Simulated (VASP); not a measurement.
Set up this calculation in VASP 6.6.1, as the native input.

```yaml
Task: single point
Functional: PBE
Potentials_or_basis: VASP PAW PBE potentials, release 64 (Sn_d, O, H)
Cutoff: 520 eV
k_mesh: 2 × 2 × 1
Occupations: gaussian, width 0.05 eV
Spin: collinear spin
Dipole_correction: no
Further_INCAR_settings: LREAL = Auto; ALGO = Normal; EDIFF = 1e-07; NBANDS = 242
```

The structure of Sn16HO32 (a cell with a defect) lies in POSCAR:

```
Sn16HO32
1.0
   -4.7880040000     -4.8665820000      3.2408980000
   -4.7880040000      4.8665820000      3.2408980000
   -9.5760080000      0.0000000000     -6.4817960000
Sn O H
16 32 1
Direct
    0.7486844423      0.2478729904      0.7482059946
   -0.0021355067      0.5013899753      0.4992534914
    0.2512995581      0.7469474357      0.7488413528
    0.2492325665      0.7522088406      0.2494343028
    0.4980293577     -0.0141026252     -0.0088229257
    0.5001204618     -0.0012049318      0.4993366553
    0.7566384399      0.2515296277      0.2529770085
   -0.0007990857      0.4987833238     -0.0019508595
   -0.0034513765     -0.0008252077     -0.0027597076
    0.2470638583      0.2486776068      0.7479559755
    0.5024951229      0.5052663372     -0.0026713577
    0.4986449527      0.5000683663      0.4993521236
    0.7487284292      0.7508099363      0.2483235774
    0.7541068216      0.7445185594      0.7448730676
    0.0006569678     -0.0019682071      0.5008730995
    0.2438915883      0.2557116332      0.2584926663
    0.7657194789      0.0735736251      0.9221053758
    0.0177074372      0.3273856736      0.6727974501
    0.2725848772      0.5681182894      0.9235243818
    0.2697957937      0.5746022401      0.4208819419
    0.5200391430      0.8234301999      0.1681941670
    0.5212462884      0.8238426446      0.6720302955
    0.7718930211      0.0741559132      0.4234657241
    0.0281289367      0.3229888238      0.1705706072
    0.8260641490      0.0172037620      0.6729220597
    0.0708618653      0.2701317141      0.4270518492
    0.3257757042      0.5182637182      0.6725860600
    0.3272165730      0.5184886792      0.1705886088
    0.5809510111      0.7666016815      0.9167322117
    0.5750070117      0.7712776175      0.4209197060
    0.8114195103      0.0276740220      0.1680298818
    0.0753223961      0.2677345437      0.9225226321
    0.6739869386      0.4759807065      0.8261999582
    0.9250003185      0.7293534945      0.5733330078
    0.1741027392      0.9761712039      0.8260411304
    0.1734041262      0.9828387600      0.3259505984
    0.4529752576      0.2097591931      0.0852014052
    0.4224569663      0.2285080332      0.5752800044
    0.6748686719      0.4804793507      0.3260508575
    0.9227624910      0.7289962767      0.0753318914
    0.4753628946      0.1749759202      0.8269915907
    0.7281605495      0.4239395429      0.5759608894
    0.9809563659      0.6707052646      0.8247865867
    0.9799448410      0.6742505948      0.3238296217
    0.2267179188      0.9251736410      0.0751898889
    0.2301954601      0.9212545793      0.5756761133
    0.4816103957      0.1748652370      0.3249403887
    0.7294689597      0.4210424390      0.0774150538
    0.5641968164      0.1631591521      0.1190387134
```

The input as run:

INCAR

```
  PREC = Accurate
  ENCUT = 520
  EDIFF = 1E-7
  ISMEAR = 0
  SIGMA = 0.05
  LREAL = Auto
  LASPH = True
  NELM = 150
  ALGO = Normal
  ISIF = 2
  LWAVE = False
  LCHARG = False
  ISPIN = 2
  MAGMOM = 0 0 0 0 0.2 0 0 0 0 0 0 0 0 0 0 0 0.2 0 0 0 0.2 0 0 0 0 0 0 0 0 0 0 0 0 0 0 0 0.2 0 0 0 0 0 0 0 0 0 0 0 0.2
  LORBIT = 11
  GGA = PE
  NBANDS = 242
  LUSENCCL = False
```

KPOINTS

```
regular mesh
0
Gamma
  2 2 1
```

Potentials or basis: VASP PAW PBE potentials, release 64 (Sn_d, O, H).

Launch:

```bash
$ cat potpaw_PBE.64/Sn_d/POTCAR potpaw_PBE.64/O/POTCAR potpaw_PBE.64/H/POTCAR > POTCAR
$ mpirun -np 1 vasp_std > vasp.out
```

It gave:

The pressure is 3.4 GPa, the largest force is 0.105 eV/Å and the net moment is 0.00 μB per cell. The valence electrons inside the program's atomic spheres are Sn 12.24, 12.26, 12.23, 12.30, 12.25, 12.27 (each value once); O 5.04, 5.05, 5.06, 5.08, 5.03, 5.13 (each value once); H 0.70.

Caveat: the k points lie up to 0.59 Å⁻¹ apart.

Wall time 6.4 min on 1 × NVIDIA H100 80GB with 1 thread of AMD EPYC 7R13 Processor (Zen 3), with other jobs on the host, peak memory 2 GiB.
